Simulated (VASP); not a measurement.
# Se (Fd-3m) in VASP: a series of runs

Runs on Se. Level: PBE. Tasks: single point.

All numbers are computed with VASP 6.6.1; they aren't measurements. Logs are shortened: lines on timing, memory, paths and dates and some standing lists are left out, and cuts for length are marked.

## Step 1: The cell of the first run

The structure is cubic, space group Fd-3m (No. 227). Conventional cell: a = 6.247 Å, b = 6.247 Å, c = 6.247 Å, α = 90.00°, β = 90.00°, γ = 90.00°. Se (site symmetry -43m) has 4 Se at 2.71 Å within 3.6 Å.

This isn't the form of Se at room conditions, which is trigonal, of chains.

## Step 2: Single point, PBE

The input, INCAR:

```
SYSTEM = Se
  PREC = Accurate
  ENCUT = 520
  EDIFF = 1E-6
  ISMEAR = -1
  SIGMA = 0.06122561905347299
  LREAL = .FALSE.
  LASPH = .TRUE.
  NELM = 100
  ALGO = Normal
  ISIF = 2
  LWAVE = .FALSE.
  LCHARG = .FALSE.
  GGA = PE
  NBANDS = 13
```

The input, KPOINTS:

```
Automatic mesh
0
G
  15 15 15
  0 0 0
```

The input, POSCAR:

```
Se
1.0
    0.0000000000      3.1236683262      3.1236683262
    3.1236683262      0.0000000000      3.1236683262
    3.1236683262      3.1236683262      0.0000000000
Se
2
Direct
    0.0000000000      0.0000000000      0.0000000000
    0.2500000000      0.2500000000      0.2500000000
```

Potentials or basis: VASP PAW PBE potentials, release 64 (Se).

The run is started by

```console
cat potpaw_PBE.64/Se/POTCAR > POTCAR
mpirun -np 1 vasp_std > vasp.out
```

OUTCAR:

```text
SYSTEM = Se
   PREC = Accurate
   ENCUT = 520
   EDIFF = 1E-6
   ISMEAR = -1
   LREAL = .FALSE.
   LASPH = .TRUE.
   NELM = 100
   ISIF = 2
   GGA = PE

 ion  position               nearest neighbor table
   1  0.000  0.000  0.000-   2 2.71   2 2.71   2 2.71   2 2.71
   2  0.250  0.250  0.250-   1 2.71   1 2.71   1 2.71   1 2.71

  LATTYP: Found a face centered cubic cell.
 ALAT       =     6.2473366524

  Lattice vectors:

 A1 = (   0.0000000000,   3.1236683262,   3.1236683262)
 A2 = (   3.1236683262,   0.0000000000,   3.1236683262)
 A3 = (   3.1236683262,   3.1236683262,   0.0000000000)

Analysis of symmetry for initial positions (statically):
=====================================================================
 Subroutine PRICEL returns:
 Original cell was already a primitive cell.

 Routine SETGRP: Setting up the symmetry group for a
 face centered cubic supercell.

 Subroutine GETGRP returns: Found 48 space group operations
 (whereof 24 operations were pure point group operations)
 out of a pool of 48 trial point group operations.

The static configuration has the point symmetry T_d .
 The point group associated with its full space group is O_h .

Analysis of symmetry for dynamics (positions and initial velocities):
=====================================================================
 Subroutine PRICEL returns:
 Original cell was already a primitive cell.

 Routine SETGRP: Setting up the symmetry group for a
 face centered cubic supercell.

 Subroutine GETGRP returns: Found 48 space group operations
 (whereof 24 operations were pure point group operations)
 out of a pool of 48 trial point group operations.

The dynamic configuration has the point symmetry T_d .
 The point group associated with its full space group is O_h .

 Subroutine INISYM returns: Found 48 space group operations
 (whereof 24 operations are pure point group operations),
 and found     1 'primitive' translations

----------------------------------------------------------------------------------------

                                     Primitive cell

  volume of cell :      60.9572

  direct lattice vectors                    reciprocal lattice vectors
     0.000000000  3.123668326  3.123668326    -0.160068211  0.160068211  0.160068211
     3.123668326  0.000000000  3.123668326     0.160068211 -0.160068211  0.160068211
     3.123668326  3.123668326  0.000000000     0.160068211  0.160068211 -0.160068211

  length of vectors
     4.417534111  4.417534111  4.417534111     0.277246274  0.277246274  0.277246274

  position of ions in fractional coordinates (direct lattice)
     0.000000000  0.000000000  0.000000000
     0.250000000  0.250000000  0.250000000

  ion indices of the primitive-cell ions
   primitive index   ion index
                 1           1
                 2           2

----------------------------------------------------------------------------------------

 KPOINTS: Automatic mesh

Automatic generation of k-mesh.
 Grid dimensions read from file:
 generate k-points for:   15   15   15

 Generating k-lattice:

  Cartesian coordinates                     Fractional coordinates (reciprocal lattice)
    -0.010671214  0.010671214  0.010671214     0.066666667  0.000000000  0.000000000
     0.010671214 -0.010671214  0.010671214     0.000000000  0.066666667  0.000000000
     0.010671214  0.010671214 -0.010671214     0.000000000  0.000000000  0.066666667

  Length of vectors
     0.018483085  0.018483085  0.018483085

  Shift w.r.t. Gamma in fractional coordinates (k-lattice)
     0.000000000  0.000000000  0.000000000

 Subroutine IBZKPT returns following result:
 ===========================================

 Found    120 irreducible k-points:

 Following reciprocal coordinates:
            Coordinates               Weight
  0.000000  0.000000  0.000000      1.000000
  0.066667  0.000000  0.000000      8.000000
  0.133333  0.000000  0.000000      8.000000
  0.200000  0.000000  0.000000      8.000000
  0.266667  0.000000  0.000000      8.000000
  0.333333  0.000000  0.000000      8.000000
[... 16 lines left out ...]
  0.133333  0.133333  0.000000      6.000000
  0.200000  0.133333  0.000000     24.000000
 [... further k-points ...]
   k-points           NKPTS =    120   k-points in BZ     NKDIM =    120   number of bands    NBANDS=     13
   number of dos      NEDOS =    301   number of ions     NIONS =      2
   total plane-waves  NPLWV =  46656
   dimension x,y,z NGX =    36 NGY =   36 NGZ =   36
   dimension x,y,z NGXF=    72 NGYF=   72 NGZF=   72
   ions per type =               2
   NGX,Y,Z   is equivalent  to a cutoff of  13.55, 13.55, 13.55 a.u.
   NGXF,Y,Z  is equivalent  to a cutoff of  27.10, 27.10, 27.10 a.u.
 SYSTEM =  Se
   PREC   = accura    normal or accurate (medium, high low for compatibility)
   ISTART =      0    job   : 0-new  1-cont  2-samecut
   ICHARG =      2    charge: 1-file 2-atom 10-const
   ISPIN  =      1    spin polarized calculation?
   LNONCOLLINEAR =      F non collinear calculations
   LSORBIT =      F    spin-orbit coupling
   LASPH  =      T    aspherical Exc in radial PAW
   ENCUT  =  520.0 eV  38.22 Ry    6.18 a.u.   8.21  8.21  8.21*2*pi/ulx,y,z
   NELM   =    100;   NELMIN=  2; NELMDL= -5     # of ELM steps
   EDIFF  = 0.1E-05   stopping-criterion for ELM
   LREAL  =      F    real-space projection
   EDIFFG = 0.1E-04   stopping-criterion for IOM
   NSW    =      0    number of steps for IOM
   IBRION =     -1    ionic relax: 0-MD 1-quasi-New 2-CG
   NFREE  =      0    steps in history (QN), initial steepest desc. (CG)
   ISIF   =      2    stress and relaxation
   ISYM   =      2    0-nonsym 1-usesym 2-fastsym
   POTIM  = 0.5000    time-step for ionic-motion
   TEBEG  =    0.0;   TEEND  =   0.0 temperature during run
   PSTRESS=    0.0 pullay stress
   NELECT =      12.0000    total number of electrons
   NUPDOWN=      -1.0000    fix difference up-down
   EMIN   =  10.00;   EMAX   =-10.00  energy-range for DOS
   EFERMI =   0.00;   METHOD = LEGACY
   ISMEAR =    -1;   SIGMA  =   0.06  broadening in eV -4-tet -1-fermi 0-gaus
   EFERMI_NEDOS =   21; number of points for ismear=-14 and -15
   IALGO  =     38    algorithm
   IMIX   =      4    mixing-type and parameters
     AMIX     =   0.40;   BMIX     =  1.00
     AMIX_MAG =   1.60;   BMIX_MAG =  1.00
  volume/ion in A,a.u.               =      30.48       205.68
  Fermi-wavevector in a.u.,A,eV,Ry     =   0.952344  1.799668 12.339917  0.906958
  Thomas-Fermi vector in A             =   2.080898
   LORBIT       =      0    0 simple, 1 ext, 2 COOP (PROOUT), +10 PAW based schemes
   GGA     = PE    functional components
   LHFCALC =     F    Hartree Fock is set to
   AEXX    =    0.0000 exact exchange contribution
   IVDW    =     0    specifies the selected vdW correction
   LEPSILON=     F    determine dielectric tensor
   LRPA    =     F    only Hartree local field effects (RPA)
 non-spin polarized calculation
  energy-cutoff  :      520.00
  volume of cell :       60.96
 maximum number of plane-waves:      1659
 NGX is ok and might be reduce to    36

 number of electron      12.0000001 magnetization

 Free energy of the ion-electron system (eV)
  ---------------------------------------------------
  ext. energy  EPLUGINS =         0.00000000
  ---------------------------------------------------
  free energy    TOTEN  =        -5.99097174 eV

  energy without entropy =       -5.96916099  energy(sigma->0) =       -5.98006636

 E-fermi :   2.3602     XC(G=0):  -8.3229

 val. band max:        2.3579293826   @ k =   0.4667   0.1333   0.0667
 cond. band min:       2.3697889875   @ k =  -0.2667   0.2000   0.0000
 fundamental gap:      0.0118596049
 Fermi energy:         2.3601946733

 k-point     1 :       0.0000    0.0000    0.0000
  band No.  band energies     occupation
      1     -13.1440      2.00000
      2      -7.7807      2.00000
      3      -1.1641      2.00000
      4      -1.1641      2.00000
      5      -1.1641      2.00000
      6       1.5609      2.00000
      7       1.5609      2.00000
      8       1.5609      2.00000
      9       6.7605      0.00000
     10       9.9871      0.00000
     11       9.9871      0.00000
     12      11.9440      0.00000
     13      11.9440      0.00000

 k-point     2 :       0.0667    0.0000    0.0000
  band No.  band energies     occupation
      1     -13.1135      2.00000
      2      -7.8617      2.00000
      3      -1.2081      2.00000
      4      -1.2081      2.00000
      5      -1.1801      2.00000
      6       1.6178      1.99999
      7       1.6262      1.99999
      8       1.6262      1.99999
      9       6.9143      0.00000
     10       9.8365      0.00000
     11       9.8365      0.00000
     12      11.7953      0.00000
     13      12.2410      0.00000

 k-point     3 :       0.1333    0.0000    0.0000
  band No.  band energies     occupation
      1     -13.0235      2.00000
      2      -8.0891      2.00000
      3      -1.3225      2.00000
      4      -1.3225      2.00000
      5      -1.2403      2.00000
      6       1.7992      1.99979
      7       1.7993      1.99979
      8       1.8114      1.99974
      9       7.3271      0.00000
     10       9.5709      0.00000
     11       9.5709      0.00000
     12      11.4955      0.00000
     13      12.9426      0.00000
[... 305 lines left out ...]
 k-point    23 :       0.1333    0.1333    0.0000
  band No.  band energies     occupation
      1     -12.9816      2.00000
      2      -8.1865      2.00000
      3      -1.5511      2.00000
      4      -1.5511      2.00000
      5      -0.7960      2.00000
      6       1.2580      2.00000
      7       2.1416      1.94522
      8       2.1416      1.94522
      9       7.5294      0.00000
     10       8.7668      0.00000
     11      10.2416      0.00000
     12      12.3906      0.00000
     13      12.3906      0.00000

 k-point    24 :       0.2000    0.1333    0.0000
  band No.  band energies     occupation
      1     -12.8726      2.00000
      2      -8.4315      2.00000
      3      -1.7345      2.00000
      4      -1.7097      2.00000
      5      -0.6750      2.00000
      6       1.2245      2.00000
      7       2.4050      0.64979
      8       2.4341      0.46050
      9       7.9649      0.00000
     10       8.4506      0.00000
     11      10.2681      0.00000
     12      12.2542      0.00000
     13      12.8532      0.00000

 [... further k-points ...]

------------------------ aborting loop because EDIFF is reached ----------------------------------------

  FORCE on cell =-STRESS in cart. coord.  units (eV):
  Direction    XX          YY          ZZ          XY          YZ          ZX
  --------------------------------------------------------------------------------------
  -------------------------------------------------------------------------------------
  Total        0.6678994      0.6678994      0.6678994      0.0000000      0.0000000      0.0000000
  in kB       17.5548420     17.5548420     17.5548420      0.0000000      0.0000000      0.0000000
  external PRESSURE =      17.5548420 kB  Pullay stress =       0.0000000 kB

 VOLUME and BASIS-vectors are now :
 -----------------------------------------------------------------------------
  energy-cutoff  :      520.00
  volume of cell :       60.96
      direct lattice vectors                 reciprocal lattice vectors
     0.000000000  3.123668326  3.123668326    -0.160068211  0.160068211  0.160068211
     3.123668326  0.000000000  3.123668326     0.160068211 -0.160068211  0.160068211
     3.123668326  3.123668326  0.000000000     0.160068211  0.160068211 -0.160068211

 POSITION                                       TOTAL-FORCE (eV/Angst)
 -----------------------------------------------------------------------------------
      0.00000      0.00000      0.00000        -0.000000      0.000000     -0.000000
      1.56183      1.56183      1.56183         0.000000     -0.000000      0.000000
 -----------------------------------------------------------------------------------
    total drift:                                0.000000      0.000000     -0.000000

  FREE ENERGIE OF THE ION-ELECTRON SYSTEM (eV)
  ---------------------------------------------------
  free  energy   TOTEN  =        -5.9909717389 eV

  energy  without entropy=       -5.9691609900  energy(sigma->0) =       -5.98006636
```

Run time: 1.8 min. Hardware: 1 thread of AMD EPYC 7R13 (Zen 3), shared host; peak memory 0.21 GiB.

Results:

* Free energy: -5.9910 eV
* Pressure: 1.8 GPa
* Band gap on the k mesh: zero (bands 6 and 7 overlap by 1.09 eV)

## Step 3: Single point, PBE

This run uses another cell than the first one, of 33.02 Å³/atom.

The input, INCAR:

```
SYSTEM = Se
PREC = Accurate
ENCUT = 520
EDIFF = 1E-6
ISMEAR = -1
SIGMA = 0.06122561905347299
LREAL = .False.
LASPH = .True.
NELM = 60
ALGO = Normal
ISIF = 2
LWAVE = .False.
LCHARG = .False.
GGA = PE
NBANDS = 13
```

The input, KPOINTS:

```
regular mesh
0
Gamma
  15 15 15
  0 0 0
```

The input, POSCAR:

```
Se
1.0
    0.0000000000      3.2081323947      3.2081323947
    3.2081323947      0.0000000000      3.2081323947
    3.2081323947      3.2081323947      0.0000000000
Se
2
Direct
    0.0000000000      0.0000000000      0.0000000000
    0.2500000000      0.2500000000      0.2500000000
```

Potentials or basis: VASP PAW PBE potentials, release 64 (Se).

The run is started by

```console
cat potpaw_PBE.64/Se/POTCAR > POTCAR
mpirun -np 1 vasp_std > vasp.out
```

Run time: 38 s. Hardware: 1 thread of Intel Xeon Platinum 8488C (Sapphire Rapids), shared host; peak memory 0.25 GiB.

It converged, with:

| Property | Result |
| --- | --- |
| Free energy | -5.9934 eV |
| Pressure | -1.4 GPa |
| Band gap on the k mesh | zero (bands 6 and 7 overlap by 1.00 eV) |

Levels at points of the mesh, in eV from the Fermi level:
| k point | band 2 | band 3 | band 4 | band 5 | band 6 | band 7 | band 8 | band 9 | band 10 | band 11 |
| --- | --- | --- | --- | --- | --- | --- | --- | --- | --- | --- |
| (0.00, 0.00, 0.00) | -10.35 | -3.23 | -3.23 | -3.23 | -0.68 | -0.68 | -0.68 | 4.44 | 7.73 | 7.73 |
